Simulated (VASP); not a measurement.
# Pt (Fm-3m) in VASP: notebook

Runs on Pt. Level: PBE. Tasks: single point, relaxation of cell and atoms.

Program: VASP 6.6.1. These are calculated values, not measurements. Logs are shortened: lines on timing, memory, paths and dates and some standing lists are left out, and cuts for length are marked.

### Step 1. The cell of the first run

It takes space group Fm-3m (No. 225, cubic). The conventional cell has a = 3.967 Å, b = 3.967 Å, c = 3.967 Å, α = 90.00°, β = 90.00°, γ = 90.00°. Pt (site symmetry m-3m) has 12 Pt at 2.81 Å within 3.7 Å.

### Step 2. Single point, PBE

The input, INCAR:

```
SYSTEM = Pt
PREC = Accurate
ENCUT = 500
EDIFF = 1E-6
ISMEAR = 0
SIGMA = 0.1
LREAL = .False.
LASPH = .True.
NELM = 120
ALGO = Normal
ISIF = 2
LWAVE = .False.
LCHARG = .True.
GGA = PE
LELF = .True.
LVHAR = .True.
NBANDS = 11
GGA_COMPAT = .False.
```

The input, KPOINTS:

```
regular mesh
0
Gamma
  8 8 8
  0 0 0
```

The input, POSCAR:

```
Pt
1.0
    0.0000000000      1.9836737139      1.9836737139
    1.9836737139      0.0000000000      1.9836737139
    1.9836737139      1.9836737139      0.0000000000
Pt
1
Direct
    0.0000000000      0.0000000000      0.0000000000
```

Potentials or basis: VASP PAW PBE potentials, release 64 (Pt).

Started as:

```bash
$ cat potpaw_PBE.64/Pt/POTCAR > POTCAR
$ mpirun -np 1 vasp_std > vasp.out
```

OUTCAR:

```text
SYSTEM = Pt
   PREC = Accurate
   ENCUT = 500
   EDIFF = 1E-6
   ISMEAR = 0
   LREAL = .False.
   LASPH = .True.
   NELM = 120
   ISIF = 2
   GGA = PE

 ion  position               nearest neighbor table
   1  0.000  0.000  0.000-

  LATTYP: Found a face centered cubic cell.
 ALAT       =     3.9673474278

  Lattice vectors:

 A1 = (   0.0000000000,   1.9836737139,   1.9836737139)
 A2 = (   1.9836737139,   0.0000000000,   1.9836737139)
 A3 = (   1.9836737139,   1.9836737139,   0.0000000000)

Analysis of symmetry for initial positions (statically):
=====================================================================
 Subroutine PRICEL returns:
 Original cell was already a primitive cell.

 Routine SETGRP: Setting up the symmetry group for a
 face centered cubic supercell.

 Subroutine GETGRP returns: Found 48 space group operations
 (whereof 48 operations were pure point group operations)
 out of a pool of 48 trial point group operations.

The static configuration has the point symmetry O_h .

Analysis of symmetry for dynamics (positions and initial velocities):
=====================================================================
 Subroutine PRICEL returns:
 Original cell was already a primitive cell.

 Routine SETGRP: Setting up the symmetry group for a
 face centered cubic supercell.

 Subroutine GETGRP returns: Found 48 space group operations
 (whereof 48 operations were pure point group operations)
 out of a pool of 48 trial point group operations.

The dynamic configuration has the point symmetry O_h .

 Subroutine INISYM returns: Found 48 space group operations
 (whereof 48 operations are pure point group operations),
 and found     1 'primitive' translations

----------------------------------------------------------------------------------------

                                     Primitive cell

  volume of cell :      15.6114

  direct lattice vectors                    reciprocal lattice vectors
     0.000000000  1.983673714  1.983673714    -0.252057582  0.252057582  0.252057582
     1.983673714  0.000000000  1.983673714     0.252057582 -0.252057582  0.252057582
     1.983673714  1.983673714  0.000000000     0.252057582  0.252057582 -0.252057582

  length of vectors
     2.805338270  2.805338270  2.805338270     0.436576539  0.436576539  0.436576539

  position of ions in fractional coordinates (direct lattice)
     0.000000000  0.000000000  0.000000000

  ion indices of the primitive-cell ions
   primitive index   ion index
                 1           1

----------------------------------------------------------------------------------------

 KPOINTS: regular mesh

Automatic generation of k-mesh.
 Grid dimensions read from file:
 generate k-points for:    8    8    8

 Generating k-lattice:

  Cartesian coordinates                     Fractional coordinates (reciprocal lattice)
    -0.031507198  0.031507198  0.031507198     0.125000000  0.000000000  0.000000000
     0.031507198 -0.031507198  0.031507198     0.000000000  0.125000000  0.000000000
     0.031507198  0.031507198 -0.031507198     0.000000000  0.000000000  0.125000000

  Length of vectors
     0.054572067  0.054572067  0.054572067

  Shift w.r.t. Gamma in fractional coordinates (k-lattice)
     0.000000000  0.000000000  0.000000000

 Subroutine IBZKPT returns following result:
 ===========================================

 Found     29 irreducible k-points:

 Following reciprocal coordinates:
            Coordinates               Weight
  0.000000  0.000000  0.000000      1.000000
  0.125000  0.000000  0.000000      8.000000
  0.250000  0.000000  0.000000      8.000000
  0.375000  0.000000  0.000000      8.000000
  0.500000  0.000000  0.000000      4.000000
  0.125000  0.125000  0.000000      6.000000
[... 16 lines left out ...]
  0.500000  0.250000  0.125000     48.000000
 -0.375000  0.250000  0.125000     24.000000
 [... further k-points ...]
   k-points           NKPTS =     29   k-points in BZ     NKDIM =     29   number of bands    NBANDS=     11
   number of dos      NEDOS =    301   number of ions     NIONS =      1
   total plane-waves  NPLWV =   8000
   dimension x,y,z NGX =    20 NGY =   20 NGZ =   20
   dimension x,y,z NGXF=    40 NGYF=   40 NGZF=   40
   ions per type =               1
   NGX,Y,Z   is equivalent  to a cutoff of  11.85, 11.85, 11.85 a.u.
   NGXF,Y,Z  is equivalent  to a cutoff of  23.70, 23.70, 23.70 a.u.
 SYSTEM =  Pt
   PREC   = accura    normal or accurate (medium, high low for compatibility)
   ISTART =      0    job   : 0-new  1-cont  2-samecut
   ICHARG =      2    charge: 1-file 2-atom 10-const
   ISPIN  =      1    spin polarized calculation?
   LNONCOLLINEAR =      F non collinear calculations
   LSORBIT =      F    spin-orbit coupling
   LASPH  =      T    aspherical Exc in radial PAW
   ENCUT  =  500.0 eV  36.75 Ry    6.06 a.u.   5.11  5.11  5.11*2*pi/ulx,y,z
   NELM   =    120;   NELMIN=  2; NELMDL= -5     # of ELM steps
   EDIFF  = 0.1E-05   stopping-criterion for ELM
   LREAL  =      F    real-space projection
[... 7 lines left out ...]
   TEBEG  =    0.0;   TEEND  =   0.0 temperature during run
   PSTRESS=    0.0 pullay stress
   NELECT =      10.0000    total number of electrons
   NUPDOWN=      -1.0000    fix difference up-down
   EMIN   =  10.00;   EMAX   =-10.00  energy-range for DOS
   EFERMI =   0.00;   METHOD = LEGACY
   ISMEAR =     0;   SIGMA  =   0.10  broadening in eV -4-tet -1-fermi 0-gaus
   EFERMI_NEDOS =   21; number of points for ismear=-14 and -15
   IALGO  =     38    algorithm
   IMIX   =      4    mixing-type and parameters
     AMIX     =   0.40;   BMIX     =  1.00
     AMIX_MAG =   1.60;   BMIX_MAG =  1.00
  volume/ion in A,a.u.               =      15.61       105.35
  Fermi-wavevector in a.u.,A,eV,Ry     =   1.411220  2.666818 27.096556  1.991541
  Thomas-Fermi vector in A             =   2.533093
   LORBIT       =      0    0 simple, 1 ext, 2 COOP (PROOUT), +10 PAW based schemes
   GGA     = PE    functional components
   LHFCALC =     F    Hartree Fock is set to
   AEXX    =    0.0000 exact exchange contribution
   IVDW    =     0    specifies the selected vdW correction
   LEPSILON=     F    determine dielectric tensor
   LRPA    =     F    only Hartree local field effects (RPA)
 non-spin polarized calculation
 Gauss-broadening in eV      SIGMA  =   0.10
  energy-cutoff  :      500.00
  volume of cell :       15.61
 maximum number of plane-waves:       415
   NGX = 11   NGY = 11   NGZ = 11

 number of electron      10.0000002 magnetization

 Free energy of the ion-electron system (eV)
  ---------------------------------------------------
  ext. energy  EPLUGINS =         0.00000000
  ---------------------------------------------------
  free energy    TOTEN  =        -6.08655028 eV

  energy without entropy =       -6.07702050  energy(sigma->0) =       -6.08178539

 E-fermi :  10.5387     XC(G=0): -13.2912

 val. band max:       10.4079493286   @ k =  -0.3750   0.3750   0.0000
 cond. band min:      10.5468346457   @ k =  -0.2500   0.1250   0.0000
 fundamental gap:      0.1388853171
 Fermi energy:        10.5387251406

 k-point     1 :       0.0000    0.0000    0.0000
  band No.  band energies     occupation
      1       0.7792      2.00000
      2       7.0007      2.00000
      3       7.0007      2.00000
      4       7.0007      2.00000
      5       9.0297      2.00000
      6       9.0297      2.00000
      7      25.3476      0.00000
      8      30.1160      0.00000
      9      30.1160      0.00000
     10      30.1160      0.00000
     11      35.3441      0.00000

 k-point     2 :       0.1250    0.0000    0.0000
  band No.  band energies     occupation
      1       1.3701      2.00000
      2       6.7749      2.00000
      3       7.2087      2.00000
      4       7.2087      2.00000
      5       8.9375      2.00000
      6       8.9375      2.00000
      7      26.1763      0.00000
      8      27.6588      0.00000
      9      30.9972      0.00000
     10      30.9972      0.00000
     11      36.3844      0.00000

 k-point     3 :       0.2500    0.0000    0.0000
  band No.  band energies     occupation
      1       2.7699      2.00000
      2       6.6793      2.00000
      3       7.3554      2.00000
      4       7.3554      2.00000
      5       9.2032      2.00000
      6       9.2032      2.00000
      7      23.7128      0.00000
      8      26.9317      0.00000
      9      32.8642      0.00000
     10      32.8642      0.00000
     11      33.8440      0.00000

 k-point     4 :       0.3750    0.0000    0.0000
  band No.  band energies     occupation
      1       3.5714      2.00000
      2       7.0923      2.00000
      3       7.0923      2.00000
      4       8.2808      2.00000
      5      10.1042      2.00000
      6      10.1042      2.00000
      7      19.1261      0.00000
      8      25.5561      0.00000
      9      30.6891      0.00000
     10      30.6891      0.00000
     11      36.6740      0.00000
[... 239 lines left out ...]
 k-point    22 :       0.3750    0.2500    0.1250
  band No.  band energies     occupation
      1       4.0140      2.00000
      2       5.7592      2.00000
      3       6.9945      2.00000
      4       8.5725      2.00000
      5       8.6559      2.00000
      6      10.5940      0.43471
      7      23.8818      0.00000
      8      25.9960      0.00000
      9      28.3655      0.00000
     10      30.6901      0.00000
     11      34.3205      0.00000

 k-point    23 :       0.5000    0.2500    0.1250
  band No.  band energies     occupation
      1       4.8280      2.00000
      2       6.2377      2.00000
      3       6.5025      2.00000
      4       8.2972      2.00000
      5       9.8808      2.00000
      6      12.4359      0.00000
      7      19.6465      0.00000
      8      24.6965      0.00000
      9      26.6372      0.00000
     10      30.7984      0.00000
     11      34.6238      0.00000

 k-point    24 :      -0.3750    0.2500    0.1250
  band No.  band energies     occupation
      1       4.8547      2.00000
      2       6.0431      2.00000
      3       7.3387      2.00000
      4       8.0472      2.00000
      5      10.3910      1.96332
      6      14.9331      0.00000
      7      15.9007      0.00000
      8      25.0022      0.00000
      9      25.4936      0.00000
     10      29.5800      0.00000
     11      36.4219      0.00000

 [... further k-points ...]

------------------------ aborting loop because EDIFF is reached ----------------------------------------

  FORCE on cell =-STRESS in cart. coord.  units (eV):
  Direction    XX          YY          ZZ          XY          YZ          ZX
  --------------------------------------------------------------------------------------
  -------------------------------------------------------------------------------------
  Total       -0.0614370     -0.0614370     -0.0614370     -0.0000000     -0.0000000      0.0000000
  in kB       -6.3052108     -6.3052108     -6.3052108     -0.0000000     -0.0000000      0.0000000
  external PRESSURE =      -6.3052108 kB  Pullay stress =       0.0000000 kB

 VOLUME and BASIS-vectors are now :
 -----------------------------------------------------------------------------
  energy-cutoff  :      500.00
  volume of cell :       15.61
      direct lattice vectors                 reciprocal lattice vectors
     0.000000000  1.983673714  1.983673714    -0.252057582  0.252057582  0.252057582
     1.983673714  0.000000000  1.983673714     0.252057582 -0.252057582  0.252057582
     1.983673714  1.983673714  0.000000000     0.252057582  0.252057582 -0.252057582

 POSITION                                       TOTAL-FORCE (eV/Angst)
 -----------------------------------------------------------------------------------
      0.00000      0.00000      0.00000         0.000000      0.000000     -0.000000
 -----------------------------------------------------------------------------------
    total drift:                                0.000000      0.000000      0.000000

  FREE ENERGIE OF THE ION-ELECTRON SYSTEM (eV)
  ---------------------------------------------------
  free  energy   TOTEN  =        -6.0865502822 eV

  energy  without entropy=       -6.0770205029  energy(sigma->0) =       -6.08178539
```

Wall time 5.2 s (1 thread of Intel Xeon 8481C, shared host); peak memory 0.12 GiB.

What came out:

| Property | Result |
| --- | --- |
| Free energy | -6.0866 eV |
| Pressure | -0.6 GPa |
| Band gap on the k mesh | zero (bands 5 and 6 overlap by 2.09 eV) |

Levels at points of the mesh, in eV from the Fermi level:
```
           k point  band 1  band 2  band 3  band 4  band 5  band 6  band 7  band 8  band 9  band 10
(0.00, 0.00, 0.00)   -9.76   -3.54   -3.54   -3.54   -1.51   -1.51   14.81   19.58   19.58    19.58
(0.50, 0.00, 0.00)   -6.91   -3.60   -3.60   -0.26    0.07    0.07    5.63   14.37   18.81    18.81
(0.50, 0.50, 0.00)   -6.65   -6.21    0.03    0.49    0.49    1.92    8.56   11.36   11.36    19.79
```

Caveat: spin-orbit coupling is left out, which moves the levels of the heavy elements.

### Step 3. Relaxation of cell and atoms, PBE

This run uses another cell than the first one, of 15.06 Å³/atom.

The input, INCAR:

```
SYSTEM = Pt
ALGO = Normal
EDIFF = 1E-7
EDIFFG = -0.05
ENCUT = 500
GGA = PE
GGA_COMPAT = .False.
IBRION = 2
ISIF = 3
ISMEAR = 0
LASPH = .True.
LCHARG = .False.
LREAL = .False.
LWAVE = .False.
NELM = 120
NELMIN = 4
NSW = 100
PREC = Accurate
SIGMA = 0.1
```

The input, KPOINTS:

```
k-points
0
Gamma
  8 8 8
  0 0 0
```

The input, POSCAR:

```
Pt
1.0
    0.0000000000      1.9600012148      1.9600012148
    1.9600012148      0.0000000000      1.9600012148
    1.9600012148      1.9600012148      0.0000000000
Pt
1
Direct
    0.0000000000      0.0000000000      0.0000000000
```

Potentials or basis: VASP PAW PBE potentials, release 64 (Pt).

Started as:

```bash
$ cat potpaw_PBE.64/Pt/POTCAR > POTCAR
$ mpirun -np 1 vasp_std > vasp.out
```

Wall time 6.9 s (1 thread of Intel Xeon 8481C, shared host); peak memory 0.13 GiB.

It converged, with:

```
Free energy                           : -6.0861 eV
Relaxed volume                        : 15.59 Å³/atom
Relaxed cell                          : a = 2.804 Å, b = 2.804 Å, c = 2.804 Å, α = 60.00°, β = 60.00°, γ = 60.00°
Space group after relaxing (to 0.1 Å) : Fm-3m (No. 225)
Energy gained by relaxing             : 14.3 meV/atom
Ionic steps                           : 3
Pressure after relaxing               : -0.3 GPa
Band gap on the k mesh                : zero (bands 5 and 6 overlap by 2.10 eV)
```

The path:
| step | energy change (eV) | largest force (eV/Å) | pressure (GPa) | volume (Å³) |
| --- | --- | --- | --- | --- |
| 1 | 0.0000 | 0.0000 | 9.29 | 15.06 |
| 2 | 0.0739 | 0.0000 | -17.19 | 17.04 |
| 3 | -0.0143 | 0.0000 | -0.25 | 15.59 |

Final structure:
```cif
data_structure
_symmetry_space_group_name_H-M 'P 1'
_symmetry_Int_Tables_number 1
_cell_length_a 2.8040
_cell_length_b 2.8040
_cell_length_c 2.8040
_cell_angle_alpha 60.000
_cell_angle_beta 60.000
_cell_angle_gamma 60.000
_cell_volume 15.59
loop_
_atom_site_label
_atom_site_type_symbol
_atom_site_fract_x
_atom_site_fract_y
_atom_site_fract_z
_atom_site_occupancy
Pt1 Pt 0.00000 0.00000 0.00000 1
```

Levels at points of the mesh, in eV from the Fermi level:
```tsv
k point	band 2	band 3	band 4	band 5	band 6	band 7	band 8	band 9
(0.00, 0.00, 0.00)	-3.55	-3.55	-3.55	-1.51	-1.51	14.81	19.58	19.58
(0.50, 0.00, 0.00)	-3.60	-3.60	-0.26	0.07	0.07	5.64	14.36	18.82
(0.50, 0.50, 0.00)	-6.23	0.03	0.49	0.49	1.92	8.58	11.36	11.36
```

Caveat: spin-orbit coupling is left out, which moves the levels of the heavy elements.

The gap in the log of VASP goes by the Fermi energy; the results here count the filled bands.